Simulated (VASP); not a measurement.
# Al2Cl2F (R-3m) in VASP: notebook

The runs below take Al2Cl2F through single point, with PBE.

All numbers are computed with VASP 6.6.1; they aren't measurements. Logs are shortened: lines on timing, memory, paths and dates and some standing lists are left out, and cuts for length are marked.

## (1) The cell of the first run

It takes space group R-3m (No. 166, trigonal). Conventional cell: a = 4.394 Å, b = 4.394 Å, c = 17.429 Å, α = 90.00°, β = 90.00°, γ = 120.00°. Within 2.5 Å of Al (site symmetry 3m) lie 1 F at 1.87 Å. Cl (site symmetry 3m) has 3 Al at 2.61 Å and 3 F at 2.82 Å and 1 Cl at 3.33 Å within 3.4 Å. Within 2.5 Å of F (site symmetry -3m) lie 2 Al at 1.87 Å.

## (2) Single point, PBE

The input, INCAR:

```
ALGO = Normal ; EDIFF = 1E-6
ENCUT = 600 ; GGA = PE
GGA_COMPAT = False ; ISIF = 2
ISMEAR = 0 ; LASPH = True
LCHARG = False ; LREAL = False
LWAVE = False ; NBANDS = 22
NELM = 120 ; PREC = Accurate
SIGMA = 0.1
```

The input, KPOINTS:

```
k-points
0
Gamma
  12 12 12
```

The input, POSCAR:

```
Al2Cl2F
1.0
    2.1970174372      1.2684486088      5.8097028962
   -2.1970174372      1.2684486088      5.8097028962
    0.0000000000     -2.5368972175      5.8097028962
Al Cl F
2 2 1
Direct
    0.8929719404      0.8929719404      0.8929719404
    0.1070280596      0.1070280596      0.1070280596
    0.4044910113      0.4044910113      0.4044910113
    0.5955089887      0.5955089887      0.5955089887
    0.0000000000      0.0000000000      0.0000000000
```

Potentials or basis: VASP PAW PBE potentials, release 64 (Al, Cl, F).

Launch:

```sh
cat potpaw_PBE.64/Al/POTCAR potpaw_PBE.64/Cl/POTCAR potpaw_PBE.64/F/POTCAR > POTCAR
mpirun -np 1 vasp_std > vasp.out
```

OUTCAR:

```text
EDIFF = 1E-6
   ENCUT = 600
   GGA = PE
   ISIF = 2
   ISMEAR = 0
   LASPH = True
   LREAL = False
   NELM = 120
   PREC = Accurate

 ion  position               nearest neighbor table
   1  0.893  0.893  0.893-   5 1.87   4 2.61   4 2.61   4 2.61   2 3.28   2 3.28   2 3.28
   2  0.107  0.107  0.107-   5 1.87   3 2.61   3 2.61   3 2.61   1 3.28   1 3.28   1 3.28
   3  0.404  0.404  0.404-   2 2.61   2 2.61   2 2.61
   4  0.596  0.596  0.596-   1 2.61   1 2.61   1 2.61
   5  0.000  0.000  0.000-   1 1.87   2 1.87

  LATTYP: Found a trigonal (rhomboedric) cell.
 ALAT       =     6.3394396625
 COS(alpha) =     0.7597876909

  Lattice vectors:

 A1 = (   2.1970174372,   1.2684486088,   5.8097028962)
 A2 = (  -2.1970174372,   1.2684486088,   5.8097028962)
 A3 = (   0.0000000000,  -2.5368972175,   5.8097028962)

Analysis of symmetry for initial positions (statically):
=====================================================================
 Subroutine PRICEL returns:
 Original cell was already a primitive cell.

 Routine SETGRP: Setting up the symmetry group for a
 trigonal (rhombohedral) supercell.

 Subroutine GETGRP returns: Found 12 space group operations
 (whereof 12 operations were pure point group operations)
 out of a pool of 12 trial point group operations.

The static configuration has the point symmetry D_3d.

Analysis of symmetry for dynamics (positions and initial velocities):
=====================================================================
 Subroutine PRICEL returns:
 Original cell was already a primitive cell.

 Routine SETGRP: Setting up the symmetry group for a
 trigonal (rhombohedral) supercell.

 Subroutine GETGRP returns: Found 12 space group operations
 (whereof 12 operations were pure point group operations)
 out of a pool of 12 trial point group operations.

The dynamic configuration has the point symmetry D_3d.

 Subroutine INISYM returns: Found 12 space group operations
 (whereof 12 operations are pure point group operations),
 and found     1 'primitive' translations

----------------------------------------------------------------------------------------

                                     Primitive cell

  volume of cell :      97.1430

  direct lattice vectors                    reciprocal lattice vectors
     2.197017437  1.268448609  5.809702896     0.227581262  0.131394103  0.057375281
    -2.197017437  1.268448609  5.809702896    -0.227581262  0.131394103  0.057375281
     0.000000000 -2.536897217  5.809702896     0.000000000 -0.262788205  0.057375281

  length of vectors
     6.339439663  6.339439663  6.339439662     0.268978742  0.268978742  0.268978742

  position of ions in fractional coordinates (direct lattice)
     0.892971940  0.892971940  0.892971940
     0.107028060  0.107028060  0.107028060
     0.404491011  0.404491011  0.404491011
     0.595508989  0.595508989  0.595508989
     0.000000000  0.000000000  0.000000000

  ion indices of the primitive-cell ions
   primitive index   ion index
                 1           1
                 2           2
                 3           3
                 4           4
                 5           5

----------------------------------------------------------------------------------------

 KPOINTS: k-points

Automatic generation of k-mesh.
 Grid dimensions read from file:
 generate k-points for:   12   12   12

 Generating k-lattice:

  Cartesian coordinates                     Fractional coordinates (reciprocal lattice)
     0.018965105  0.010949509  0.004781273     0.083333333  0.000000000  0.000000000
    -0.018965105  0.010949509  0.004781273     0.000000000  0.083333333  0.000000000
     0.000000000 -0.021899017  0.004781273     0.000000000  0.000000000  0.083333333

  Length of vectors
     0.022414895  0.022414895  0.022414895

  Shift w.r.t. Gamma in fractional coordinates (k-lattice)
     0.000000000  0.000000000  0.000000000

 Subroutine IBZKPT returns following result:
 ===========================================

 Found    189 irreducible k-points:

 Following reciprocal coordinates:
            Coordinates               Weight
  0.000000  0.000000  0.000000      1.000000
  0.083333 -0.000000 -0.000000      6.000000
  0.166667  0.000000 -0.000000      6.000000
  0.250000 -0.000000  0.000000      6.000000
  0.333333 -0.000000 -0.000000      6.000000
  0.416667 -0.000000 -0.000000      6.000000
[... 16 lines left out ...]
  0.500000  0.166667  0.000000     12.000000
 -0.416667  0.166667  0.000000     12.000000
 [... further k-points ...]
   k-points           NKPTS =    189   k-points in BZ     NKDIM =    189   number of bands    NBANDS=     22
   number of dos      NEDOS =    301   number of ions     NIONS =      5
   total plane-waves  NPLWV = 157464
   dimension x,y,z NGX =    54 NGY =   54 NGZ =   54
   dimension x,y,z NGXF=   108 NGYF=  108 NGZF=  108
   ions per type =               2   2   1
   NGX,Y,Z   is equivalent  to a cutoff of  14.16, 14.16, 14.16 a.u.
   NGXF,Y,Z  is equivalent  to a cutoff of  28.32, 28.32, 28.32 a.u.
 SYSTEM =  unknown system
   PREC   = accura    normal or accurate (medium, high low for compatibility)
   ISTART =      0    job   : 0-new  1-cont  2-samecut
   ICHARG =      2    charge: 1-file 2-atom 10-const
   ISPIN  =      1    spin polarized calculation?
   LNONCOLLINEAR =      F non collinear calculations
   LSORBIT =      F    spin-orbit coupling
   LASPH  =      T    aspherical Exc in radial PAW
   ENCUT  =  600.0 eV  44.10 Ry    6.64 a.u.  12.66 12.66 12.66*2*pi/ulx,y,z
   NELM   =    120;   NELMIN=  2; NELMDL= -5     # of ELM steps
   EDIFF  = 0.1E-05   stopping-criterion for ELM
   LREAL  =      F    real-space projection
   EDIFFG = 0.1E-04   stopping-criterion for IOM
   NSW    =      0    number of steps for IOM
   IBRION =     -1    ionic relax: 0-MD 1-quasi-New 2-CG
   NFREE  =      0    steps in history (QN), initial steepest desc. (CG)
   ISIF   =      2    stress and relaxation
   ISYM   =      2    0-nonsym 1-usesym 2-fastsym
   POTIM  = 0.5000    time-step for ionic-motion
   TEBEG  =    0.0;   TEEND  =   0.0 temperature during run
   PSTRESS=    0.0 pullay stress
   NELECT =      27.0000    total number of electrons
   NUPDOWN=      -1.0000    fix difference up-down
   EMIN   =  10.00;   EMAX   =-10.00  energy-range for DOS
   EFERMI =   0.00;   METHOD = LEGACY
   ISMEAR =     0;   SIGMA  =   0.10  broadening in eV -4-tet -1-fermi 0-gaus
   EFERMI_NEDOS =   21; number of points for ismear=-14 and -15
   IALGO  =     38    algorithm
   IMIX   =      4    mixing-type and parameters
     AMIX     =   0.40;   BMIX     =  1.00
     AMIX_MAG =   1.60;   BMIX_MAG =  1.00
  volume/ion in A,a.u.               =      19.43       131.11
  Fermi-wavevector in a.u.,A,eV,Ry     =   1.068380  2.018945 15.530164  1.141435
  Thomas-Fermi vector in A             =   2.204026
   LORBIT       =      0    0 simple, 1 ext, 2 COOP (PROOUT), +10 PAW based schemes
   GGA     = PE    functional components
   LHFCALC =     F    Hartree Fock is set to
   AEXX    =    0.0000 exact exchange contribution
   IVDW    =     0    specifies the selected vdW correction
   LEPSILON=     F    determine dielectric tensor
   LRPA    =     F    only Hartree local field effects (RPA)
 non-spin polarized calculation
 Gauss-broadening in eV      SIGMA  =   0.10
  energy-cutoff  :      600.00
  volume of cell :       97.14
 maximum number of plane-waves:      3281
 NGX is ok and might be reduce to    54

 number of electron      27.0000002 magnetization

 Free energy of the ion-electron system (eV)
  ---------------------------------------------------
  ext. energy  EPLUGINS =         0.00000000
  ---------------------------------------------------
  free energy    TOTEN  =       -18.43874640 eV

  energy without entropy =      -18.43041343  energy(sigma->0) =      -18.43457991

 E-fermi :   4.0142     XC(G=0):  -9.0793

 val. band max:        4.0113876665   @ k =   0.5000   0.3333   0.0833
 cond. band min:       4.0146828498   @ k =   0.3333   0.3333  -0.0000
 fundamental gap:      0.0032951834
 Fermi energy:         4.0142141734

 k-point     1 :       0.0000    0.0000    0.0000
  band No.  band energies     occupation
      1     -21.1929      2.00000
      2     -11.8512      2.00000
      3     -11.4034      2.00000
      4      -4.6322      2.00000
      5      -2.4477      2.00000
      6      -2.4477      2.00000
[... 14 lines left out ...]
     21      11.6090      0.00000
     22      11.6090      0.00000

 k-point     2 :       0.0833   -0.0000   -0.0000
  band No.  band energies     occupation
      1     -21.1918      2.00000
      2     -11.8432      2.00000
      3     -11.3986      2.00000
      4      -4.6621      2.00000
      5      -2.4915      2.00000
      6      -2.4679      2.00000
[... 14 lines left out ...]
     21      11.5017      0.00000
     22      11.5681      0.00000

 k-point     3 :       0.1667    0.0000   -0.0000
  band No.  band energies     occupation
      1     -21.1888      2.00000
      2     -11.8207      2.00000
      3     -11.3858      2.00000
      4      -4.7434      2.00000
      5      -2.5757      2.00000
      6      -2.5214      2.00000
[... 14 lines left out ...]
     21      11.5048      0.00000
     22      11.5328      0.00000

 k-point     4 :       0.2500   -0.0000    0.0000
  band No.  band energies     occupation
      1     -21.1848      2.00000
      2     -11.7887      2.00000
      3     -11.3691      2.00000
      4      -4.8535      2.00000
      5      -2.6360      2.00000
      6      -2.5904      2.00000
[... 14 lines left out ...]
     21      11.6633      0.00000
     22      11.6989      0.00000

 k-point     5 :       0.3333   -0.0000   -0.0000
  band No.  band energies     occupation
      1     -21.1807      2.00000
      2     -11.7547      2.00000
      3     -11.3535      2.00000
      4      -4.9619      2.00000
      5      -2.6556      2.00000
      6      -2.6375      2.00000
[... 14 lines left out ...]
     21      11.9578      0.00000
     22      12.0844      0.00000

 k-point     6 :       0.4167   -0.0000   -0.0000
  band No.  band energies     occupation
      1     -21.1778      2.00000
      2     -11.7284      2.00000
      3     -11.3431      2.00000
      4      -5.0399      2.00000
      5      -2.7012      2.00000
      6      -2.5651      2.00000
[... 14 lines left out ...]
     21      12.0929      0.00000
     22      12.8135      0.00000

 k-point     7 :       0.5000   -0.0000    0.0000
  band No.  band energies     occupation
      1     -21.1767      2.00000
      2     -11.7184      2.00000
      3     -11.3395      2.00000
      4      -5.0681      2.00000
      5      -2.7174      2.00000
      6      -2.4674      2.00000
[... 324 lines left out ...]
      6      -2.5218      2.00000
[... 14 lines left out ...]
     21      11.2055      0.00000
     22      11.5276      0.00000

 k-point    21 :       0.3333    0.1667   -0.0000
  band No.  band energies     occupation
      1     -21.1827      2.00000
      2     -11.7475      2.00000
      3     -11.3897      2.00000
      4      -4.9244      2.00000
      5      -2.6800      2.00000
      6      -2.5393      2.00000
[... 14 lines left out ...]
     21      11.4720      0.00000
     22      11.7862      0.00000

 k-point    22 :       0.4167    0.1667   -0.0000
  band No.  band energies     occupation
      1     -21.1792      2.00000
      2     -11.7130      2.00000
      3     -11.3813      2.00000
      4      -5.0151      2.00000
      5      -2.7358      2.00000
      6      -2.5620      2.00000
[... 14 lines left out ...]
     21      11.8675      0.00000
     22      12.1601      0.00000

 k-point    23 :       0.5000    0.1667    0.0000
  band No.  band energies     occupation
      1     -21.1767      2.00000
      2     -11.6893      2.00000
      3     -11.3729      2.00000
      4      -5.0756      2.00000
      5      -2.7561      2.00000
      6      -2.5771      2.00000
[... 14 lines left out ...]
     21      11.8757      0.00000
     22      12.3329      0.00000

 k-point    24 :      -0.4167    0.1667    0.0000
  band No.  band energies     occupation
      1     -21.1758      2.00000
      2     -11.6855      2.00000
      3     -11.3641      2.00000
      4      -5.0929      2.00000
      5      -2.7492      2.00000
      6      -2.5665      2.00000
[... 14 lines left out ...]
     21      11.9844      0.00000
     22      12.3599      0.00000

 [... further k-points ...]

------------------------ aborting loop because EDIFF is reached ----------------------------------------

  FORCE on cell =-STRESS in cart. coord.  units (eV):
  Direction    XX          YY          ZZ          XY          YZ          ZX
  --------------------------------------------------------------------------------------
  -------------------------------------------------------------------------------------
  Total       -0.0704802     -0.0704802     -0.0656590      0.0000000     -0.0000000      0.0000000
  in kB       -1.1624283     -1.1624283     -1.0829129      0.0000000     -0.0000000      0.0000000
  external PRESSURE =      -1.1359232 kB  Pullay stress =       0.0000000 kB

 VOLUME and BASIS-vectors are now :
 -----------------------------------------------------------------------------
  energy-cutoff  :      600.00
  volume of cell :       97.14
      direct lattice vectors                 reciprocal lattice vectors
     2.197017437  1.268448609  5.809702896     0.227581262  0.131394103  0.057375281
    -2.197017437  1.268448609  5.809702896    -0.227581262  0.131394103  0.057375281
     0.000000000 -2.536897217  5.809702896     0.000000000 -0.262788205  0.057375281

 POSITION                                       TOTAL-FORCE (eV/Angst)
 -----------------------------------------------------------------------------------
      0.00000      0.00000     15.56371         0.000000     -0.000000     -0.000333
      0.00000      0.00000      1.86540         0.000000      0.000000      0.000333
      0.00000      0.00000      7.04992         0.000000      0.000000      0.003610
      0.00000      0.00000     10.37919         0.000000     -0.000000     -0.003610
      0.00000      0.00000      0.00000         0.000000      0.000000      0.000000
 -----------------------------------------------------------------------------------
    total drift:                               -0.000000     -0.000000      0.000000

  FREE ENERGIE OF THE ION-ELECTRON SYSTEM (eV)
  ---------------------------------------------------
  free  energy   TOTEN  =       -18.4387463995 eV

  energy  without entropy=      -18.4304134273  energy(sigma->0) =      -18.43457991
```

Wall time 24 min (1 thread of Oxide Virtual Turin-like, shared host); peak memory 0.66 GiB.

Results:

```yaml
Free_energy: -18.4387 eV
Pressure: -0.1 GPa
Largest_force: 0.004 eV/Å
Band_gap_on_the_k_mesh: zero (an odd number of electrons rules out a gap without spin polarisation)
```

Forces in eV/Å, atoms in the order of the input:
```
Al   0.000  0.000  0.000
Al   0.000  0.000  0.000
Cl   0.000  0.000  0.004
Cl   0.000  0.000 -0.004
F    0.000  0.000  0.000
```

Caveat: an odd number of electrons without spin polarisation forces a metal; a magnetic or distorted state may lie lower.

## (3) Single point, PBE

The input, INCAR:

```
SYSTEM = Al2Cl2F
  PREC = Accurate
  ENCUT = 600
  EDIFF = 1E-6
  ISMEAR = 0
  SIGMA = 0.1
  LREAL = .FALSE.
  LASPH = .TRUE.
  NELM = 120
  ALGO = Normal
  ISIF = 2
  LWAVE = .FALSE.
  LCHARG = .FALSE.
  GGA = PE
  NBANDS = 22
  GGA_COMPAT = .FALSE.
```

The input, KPOINTS:

```
Automatic mesh
0
G
  12 12 12
  0 0 0
```

The input, POSCAR:

```
Al2Cl2F
1.0
    2.1971180344      1.2685066886      5.8087569500
   -2.1971180344      1.2685066886      5.8087569500
    0.0000000000     -2.5370133772      5.8087569500
Al Cl F
2 2 1
Direct
    0.8929548837      0.8929548837      0.8929548837
    0.1070451163      0.1070451163      0.1070451163
    0.4045131631      0.4045131631      0.4045131631
    0.5954868369      0.5954868369      0.5954868369
    0.0000000000      0.0000000000      0.0000000000
```

Potentials or basis: VASP PAW PBE potentials, release 64 (Al, Cl, F).

Launch:

```sh
cat potpaw_PBE.64/Al/POTCAR potpaw_PBE.64/Cl/POTCAR potpaw_PBE.64/F/POTCAR > POTCAR
mpirun -np 1 vasp_std > vasp.out
```

Run time: 29 min. Hardware: 1 thread of Oxide Virtual Turin-like, shared host; peak memory 0.66 GiB.

It converged, with:

```
Free energy            : -18.4387 eV
Pressure               : -0.1 GPa
Band gap on the k mesh : zero (an odd number of electrons rules out a gap without spin polarisation)
```

Levels at points of the mesh, in eV from the Fermi level:
```
           k point  band 10  band 11  band 12  band 13  band 14  band 15  band 16  band 17
(0.00, 0.00, 0.00)    -3.65    -3.65    -2.55    -2.43     1.93     2.31     2.31     4.85
(0.50, 0.00, 0.00)    -3.90    -3.51    -2.71    -0.69    -0.46     2.72     3.60     5.11
(0.50, 0.50, 0.00)    -3.98    -3.87    -2.66    -0.67    -0.31     3.47     3.68     4.61
(0.50, 0.50, 0.50)    -3.36    -3.33    -3.33    -1.18     0.36     2.70     2.70     4.40
```

Caveat: an odd number of electrons without spin polarisation forces a metal; a magnetic or distorted state may lie lower.
